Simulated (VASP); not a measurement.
# Fe (Fd-3m) in VASP: notebook

The runs below take Fe through single point, with RPBE.

Everything below comes from runs of VASP 6.6.1. Logs are shortened: lines on timing, memory, paths and dates and some standing lists are left out, and cuts for length are marked.

**1. The cell of the first run**

The structure is cubic, space group Fd-3m (No. 227). Conventional cell: a = 4.917 Å, b = 4.917 Å, c = 4.917 Å, α = 90.00°, β = 90.00°, γ = 90.00°. Fe (site symmetry -43m) has 4 Fe at 2.13 Å within 2.8 Å.

This isn't the form of Fe at room conditions, which is bcc.

**2. Single point, RPBE**

INCAR

```
PREC = Accurate
ENCUT = 690
EDIFF = 1E-6
ISMEAR = -1
SIGMA = 0.1
LREAL = F
LASPH = T
NELM = 120
ALGO = Normal
ISIF = 2
LWAVE = F
LCHARG = F
GGA = RP
NBANDS = 23
GGA_COMPAT = F
```

KPOINTS

```
regular mesh
0
Gamma
  11 11 11
```

POSCAR

```
Fe
1.0
    0.0000000000      2.4583365409      2.4583365409
    2.4583365409      0.0000000000      2.4583365409
    2.4583365409      2.4583365409      0.0000000000
Fe
2
Direct
    0.1250000000      0.1250000000      0.1250000000
    0.8750000000      0.8750000000      0.8750000000
```

Potentials or basis: VASP PAW PBE potentials, release 64 (Fe_sv).

Run with:

```console
cat potpaw_PBE.64/Fe_sv/POTCAR > POTCAR
mpirun -np 1 vasp_std > vasp.out
```

OUTCAR:

```text
PREC = Accurate
   ENCUT = 690
   EDIFF = 1E-6
   ISMEAR = -1
   LREAL = F
   LASPH = T
   NELM = 120
   ISIF = 2
   GGA = RP

 ion  position               nearest neighbor table
   1  0.125  0.125  0.125-   2 2.13   2 2.13   2 2.13   2 2.13
   2  0.875  0.875  0.875-   1 2.13   1 2.13   1 2.13   1 2.13

  LATTYP: Found a face centered cubic cell.
 ALAT       =     4.9166730818

  Lattice vectors:

 A1 = (   0.0000000000,   2.4583365409,   2.4583365409)
 A2 = (   2.4583365409,   0.0000000000,   2.4583365409)
 A3 = (   2.4583365409,   2.4583365409,   0.0000000000)

Analysis of symmetry for initial positions (statically):
=====================================================================
 Subroutine PRICEL returns:
 Original cell was already a primitive cell.

 Routine SETGRP: Setting up the symmetry group for a
 face centered cubic supercell.

 Subroutine GETGRP returns: Found 48 space group operations
 (whereof 12 operations were pure point group operations)
 out of a pool of 48 trial point group operations.

The static configuration has the point symmetry D_3d.
 The point group associated with its full space group is O_h .

Analysis of symmetry for dynamics (positions and initial velocities):
=====================================================================
 Subroutine PRICEL returns:
 Original cell was already a primitive cell.

 Routine SETGRP: Setting up the symmetry group for a
 face centered cubic supercell.

 Subroutine GETGRP returns: Found 48 space group operations
 (whereof 12 operations were pure point group operations)
 out of a pool of 48 trial point group operations.

The dynamic configuration has the point symmetry D_3d.
 The point group associated with its full space group is O_h .

 Subroutine INISYM returns: Found 48 space group operations
 (whereof 12 operations are pure point group operations),
 and found     1 'primitive' translations

----------------------------------------------------------------------------------------

                                     Primitive cell

  volume of cell :      29.7135

  direct lattice vectors                    reciprocal lattice vectors
     0.000000000  2.458336541  2.458336541    -0.203389565  0.203389565  0.203389565
     2.458336541  0.000000000  2.458336541     0.203389565 -0.203389565  0.203389565
     2.458336541  2.458336541  0.000000000     0.203389565  0.203389565 -0.203389565

  length of vectors
     3.476612877  3.476612877  3.476612877     0.352281061  0.352281061  0.352281061

  position of ions in fractional coordinates (direct lattice)
     0.125000000  0.125000000  0.125000000
     0.875000000  0.875000000  0.875000000

  ion indices of the primitive-cell ions
   primitive index   ion index
                 1           1
                 2           2

----------------------------------------------------------------------------------------

 KPOINTS: regular mesh

Automatic generation of k-mesh.
 Grid dimensions read from file:
 generate k-points for:   11   11   11

 Generating k-lattice:

  Cartesian coordinates                     Fractional coordinates (reciprocal lattice)
    -0.018489960  0.018489960  0.018489960     0.090909091  0.000000000  0.000000000
     0.018489960 -0.018489960  0.018489960     0.000000000  0.090909091  0.000000000
     0.018489960  0.018489960 -0.018489960     0.000000000  0.000000000  0.090909091

  Length of vectors
     0.032025551  0.032025551  0.032025551

  Shift w.r.t. Gamma in fractional coordinates (k-lattice)
     0.000000000  0.000000000  0.000000000

 Subroutine IBZKPT returns following result:
 ===========================================

 Found     56 irreducible k-points:

 Following reciprocal coordinates:
            Coordinates               Weight
  0.000000  0.000000  0.000000      1.000000
  0.090909  0.000000  0.000000      8.000000
  0.181818  0.000000  0.000000      8.000000
  0.272727  0.000000  0.000000      8.000000
  0.363636  0.000000  0.000000      8.000000
  0.454545  0.000000  0.000000      8.000000
[... 16 lines left out ...]
 -0.272727  0.181818  0.000000     24.000000
 -0.181818  0.181818  0.000000     12.000000
 [... further k-points ...]
   k-points           NKPTS =     56   k-points in BZ     NKDIM =     56   number of bands    NBANDS=     23
   number of dos      NEDOS =    301   number of ions     NIONS =      2
   total plane-waves  NPLWV =  27000
   dimension x,y,z NGX =    30 NGY =   30 NGZ =   30
   dimension x,y,z NGXF=    60 NGYF=   60 NGZF=   60
   ions per type =               2
   NGX,Y,Z   is equivalent  to a cutoff of  14.35, 14.35, 14.35 a.u.
   NGXF,Y,Z  is equivalent  to a cutoff of  28.69, 28.69, 28.69 a.u.
 SYSTEM =  unknown system
   PREC   = accura    normal or accurate (medium, high low for compatibility)
   ISTART =      0    job   : 0-new  1-cont  2-samecut
   ICHARG =      2    charge: 1-file 2-atom 10-const
   ISPIN  =      1    spin polarized calculation?
   LNONCOLLINEAR =      F non collinear calculations
   LSORBIT =      F    spin-orbit coupling
   LASPH  =      T    aspherical Exc in radial PAW
   ENCUT  =  690.0 eV  50.71 Ry    7.12 a.u.   7.45  7.45  7.45*2*pi/ulx,y,z
   NELM   =    120;   NELMIN=  2; NELMDL= -5     # of ELM steps
   EDIFF  = 0.1E-05   stopping-criterion for ELM
   LREAL  =      F    real-space projection
   EDIFFG = 0.1E-04   stopping-criterion for IOM
   NSW    =      0    number of steps for IOM
   IBRION =     -1    ionic relax: 0-MD 1-quasi-New 2-CG
   NFREE  =      0    steps in history (QN), initial steepest desc. (CG)
   ISIF   =      2    stress and relaxation
   ISYM   =      2    0-nonsym 1-usesym 2-fastsym
   POTIM  = 0.5000    time-step for ionic-motion
   TEBEG  =    0.0;   TEEND  =   0.0 temperature during run
   PSTRESS=    0.0 pullay stress
   NELECT =      32.0000    total number of electrons
   NUPDOWN=      -1.0000    fix difference up-down
   EMIN   =  10.00;   EMAX   =-10.00  energy-range for DOS
   EFERMI =   0.00;   METHOD = LEGACY
   ISMEAR =    -1;   SIGMA  =   0.10  broadening in eV -4-tet -1-fermi 0-gaus
   EFERMI_NEDOS =   21; number of points for ismear=-14 and -15
   IALGO  =     38    algorithm
   IMIX   =      4    mixing-type and parameters
     AMIX     =   0.40;   BMIX     =  1.00
     AMIX_MAG =   1.60;   BMIX_MAG =  1.00
  volume/ion in A,a.u.               =      14.86       100.26
  Fermi-wavevector in a.u.,A,eV,Ry     =   1.678057  3.171069 38.312329  2.815877
  Thomas-Fermi vector in A             =   2.762214
   LORBIT       =      0    0 simple, 1 ext, 2 COOP (PROOUT), +10 PAW based schemes
   GGA     = RP    functional components
   LHFCALC =     F    Hartree Fock is set to
   AEXX    =    0.0000 exact exchange contribution
   IVDW    =     0    specifies the selected vdW correction
   LEPSILON=     F    determine dielectric tensor
   LRPA    =     F    only Hartree local field effects (RPA)
 non-spin polarized calculation
  energy-cutoff  :      690.00
  volume of cell :       29.71
 maximum number of plane-waves:      1243
 NGX is ok and might be reduce to    30
   NGX = 15   NGY = 15   NGZ = 15

 number of electron      32.0000028 magnetization

 Free energy of the ion-electron system (eV)
  ---------------------------------------------------
  ext. energy  EPLUGINS =         0.00000000
  ---------------------------------------------------
  free energy    TOTEN  =       -13.13252403 eV

  energy without entropy =      -13.04537711  energy(sigma->0) =      -13.08895057

 E-fermi :   8.3260     XC(G=0): -11.6971

 val. band max:        8.3153986588   @ k =   0.4545   0.0909   0.0000
 cond. band min:       8.3274925258   @ k =   0.4545   0.3636   0.0909
 fundamental gap:      0.0120938670
 Fermi energy:         8.3259630619

 k-point     1 :       0.0000    0.0000    0.0000
  band No.  band energies     occupation
      1     -78.8990      2.00000
      2     -78.5415      2.00000
      3     -45.0143      2.00000
      4     -45.0143      2.00000
      5     -45.0143      2.00000
      6     -44.4648      2.00000
[... 15 lines left out ...]
     22      22.2945      0.00000
     23      22.5199      0.00000

 k-point     2 :       0.0909    0.0000    0.0000
  band No.  band energies     occupation
      1     -78.8936      2.00000
      2     -78.5470      2.00000
      3     -45.0196      2.00000
      4     -45.0196      2.00000
      5     -45.0134      2.00000
      6     -44.4664      2.00000
[... 15 lines left out ...]
     22      21.2997      0.00000
     23      22.8740      0.00000

 k-point     3 :       0.1818    0.0000    0.0000
  band No.  band energies     occupation
      1     -78.8783      2.00000
      2     -78.5625      2.00000
      3     -45.0333      2.00000
      4     -45.0333      2.00000
      5     -45.0111      2.00000
      6     -44.4707      2.00000
[... 15 lines left out ...]
     22      20.3837      0.00000
     23      22.1371      0.00000

 k-point     4 :       0.2727    0.0000    0.0000
  band No.  band energies     occupation
      1     -78.8557      2.00000
      2     -78.5855      2.00000
      3     -45.0505      2.00000
      4     -45.0505      2.00000
      5     -45.0086      2.00000
      6     -44.4761      2.00000
[... 15 lines left out ...]
     22      19.6428      0.00000
     23      21.4848      0.00000

 k-point     5 :       0.3636    0.0000    0.0000
  band No.  band energies     occupation
      1     -78.8308      2.00000
      2     -78.6107      2.00000
      3     -45.0655      2.00000
      4     -45.0655      2.00000
      5     -45.0063      2.00000
      6     -44.4810      2.00000
[... 15 lines left out ...]
     22      19.1038      0.00000
     23      21.0383      0.00000

 k-point     6 :       0.4545    0.0000    0.0000
  band No.  band energies     occupation
      1     -78.8128      2.00000
      2     -78.6288      2.00000
      3     -45.0741      2.00000
      4     -45.0741      2.00000
      5     -45.0049      2.00000
      6     -44.4835      2.00000
[... 15 lines left out ...]
     22      18.8142      0.00000
     23      20.8170      0.00000

 k-point     7 :       0.0909    0.0909    0.0000
  band No.  band energies     occupation
      1     -78.8918      2.00000
      2     -78.5488      2.00000
      3     -45.0259      2.00000
      4     -45.0259      2.00000
      5     -45.0033      2.00000
      6     -44.4765      2.00000
[... 353 lines left out ...]
     22      16.5652      0.00000
     23      19.8832      0.00000

 k-point    21 :      -0.4545    0.1818    0.0000
  band No.  band energies     occupation
      1     -78.7917      2.00000
      2     -78.6501      2.00000
      3     -45.1241      2.00000
      4     -45.0926      2.00000
      5     -44.9186      2.00000
      6     -44.5662      2.00000
[... 15 lines left out ...]
     22      16.9529      0.00000
     23      19.9777      0.00000

 k-point    22 :      -0.3636    0.1818    0.0000
  band No.  band energies     occupation
      1     -78.7998      2.00000
      2     -78.6419      2.00000
      3     -45.1239      2.00000
      4     -45.0827      2.00000
      5     -44.9282      2.00000
      6     -44.5562      2.00000
[... 15 lines left out ...]
     22      17.7841      0.00000
     23      20.2495      0.00000

 k-point    23 :      -0.2727    0.1818    0.0000
  band No.  band energies     occupation
      1     -78.8223      2.00000
      2     -78.6192      2.00000
      3     -45.1115      2.00000
      4     -45.0669      2.00000
      5     -44.9481      2.00000
      6     -44.5357      2.00000
[... 15 lines left out ...]
     22      18.9694      0.00000
     23      20.7099      0.00000

 k-point    24 :      -0.1818    0.1818    0.0000
  band No.  band energies     occupation
      1     -78.8471      2.00000
      2     -78.5942      2.00000
      3     -45.0885      2.00000
      4     -45.0498      2.00000
      5     -44.9728      2.00000
      6     -44.5103      2.00000
[... 15 lines left out ...]
     22      20.3641      0.00000
     23      21.3421      0.00000

 [... further k-points ...]

------------------------ aborting loop because EDIFF is reached ----------------------------------------

  FORCE on cell =-STRESS in cart. coord.  units (eV):
  Direction    XX          YY          ZZ          XY          YZ          ZX
  --------------------------------------------------------------------------------------
  -------------------------------------------------------------------------------------
  Total       -0.2205811     -0.2205811     -0.2205811     -0.0000000      0.0000000     -0.0000000
  in kB      -11.8939170    -11.8939170    -11.8939170     -0.0000000      0.0000000     -0.0000000
  external PRESSURE =     -11.8939170 kB  Pullay stress =       0.0000000 kB

 VOLUME and BASIS-vectors are now :
 -----------------------------------------------------------------------------
  energy-cutoff  :      690.00
  volume of cell :       29.71
      direct lattice vectors                 reciprocal lattice vectors
     0.000000000  2.458336541  2.458336541    -0.203389565  0.203389565  0.203389565
     2.458336541  0.000000000  2.458336541     0.203389565 -0.203389565  0.203389565
     2.458336541  2.458336541  0.000000000     0.203389565  0.203389565 -0.203389565

 POSITION                                       TOTAL-FORCE (eV/Angst)
 -----------------------------------------------------------------------------------
      0.61458      0.61458      0.61458        -0.000000      0.000000      0.000000
      4.30209      4.30209      4.30209         0.000000     -0.000000     -0.000000
 -----------------------------------------------------------------------------------
    total drift:                               -0.000000      0.000000      0.000000

  FREE ENERGIE OF THE ION-ELECTRON SYSTEM (eV)
  ---------------------------------------------------
  free  energy   TOTEN  =       -13.1325240266 eV

  energy  without entropy=      -13.0453771062  energy(sigma->0) =      -13.08895057
```

Wall time 62 s (1 thread of Intel Xeon Platinum 8488C (Sapphire Rapids), shared host); peak memory 0.19 GiB.

What came out:

| Quantity | Value |
| --- | --- |
| Free energy | -13.1325 eV |
| Pressure | -1.2 GPa |
| Band gap on the k mesh | zero (bands 16 and 17 overlap by 0.63 eV) |

Caveat: the PAW data sets were made with another functional, which shifts forces and pressure a little; the run has no spin polarisation. Spin polarisation is off, so any magnetic state and its effect on volume and gap are missing.

**3. Single point, RPBE (13.07 Å³/atom)**

This run uses another cell than the first one, of 13.07 Å³/atom.

INCAR

```
ALGO = Normal ; EDIFF = 1E-6
ENCUT = 690 ; GGA = RP
GGA_COMPAT = False ; ISIF = 2
ISMEAR = -1 ; LASPH = True
LCHARG = False ; LREAL = False
LWAVE = False ; NBANDS = 23
NELM = 120 ; PREC = Accurate
SIGMA = 0.1
```

KPOINTS

```
k-points
0
Gamma
  12 12 12
```

POSCAR

```
Fe
1.0
    0.0000000000      2.3557845035      2.3557845035
    2.3557845035      0.0000000000      2.3557845035
    2.3557845035      2.3557845035      0.0000000000
Fe
2
Direct
    0.1250000000      0.1250000000      0.1250000000
    0.8750000000      0.8750000000      0.8750000000
```

Potentials or basis: VASP PAW PBE potentials, release 64 (Fe_sv).

Run with:

```console
cat potpaw_PBE.64/Fe_sv/POTCAR > POTCAR
mpirun -np 1 vasp_std > vasp.out
```

Run time: 33 s. Hardware: 1 thread of AMD EPYC 9R45 (Zen 5), shared host; peak memory 0.16 GiB.

The run converged. Its results:

| Property | Result |
| --- | --- |
| Free energy | -12.8984 eV |
| Pressure | 23.0 GPa |
| Band gap on the k mesh | zero (bands 16 and 17 overlap by 0.76 eV) |

Levels at points of the mesh, in eV from the Fermi level:
| k point | band 12 | band 13 | band 14 | band 15 | band 16 | band 17 | band 18 | band 19 | band 20 | band 21 |
| --- | --- | --- | --- | --- | --- | --- | --- | --- | --- | --- |
| (0.00, 0.00, 0.00) | -2.75 | -2.75 | -2.75 | -0.44 | -0.44 | -0.44 | 1.44 | 1.44 | 15.21 | 15.21 |
| (0.50, 0.00, 0.00) | -3.01 | -2.79 | -2.79 | -1.21 | 0.21 | 0.21 | 1.15 | 1.15 | 2.84 | 11.69 |
| (0.50, 0.50, 0.00) | -2.70 | -1.40 | -1.40 | -0.86 | -0.86 | 1.38 | 1.38 | 3.03 | 3.03 | 5.74 |

Caveat: the cell stands under pressure; the PAW data sets were made with another functional, which shifts forces and pressure a little; the run has no spin polarisation. Spin polarisation is off, so any magnetic state and its effect on volume and gap are missing.

(Continued in part 2 of 2.)

The gap in the log of VASP goes by the Fermi energy; the results here count the filled bands.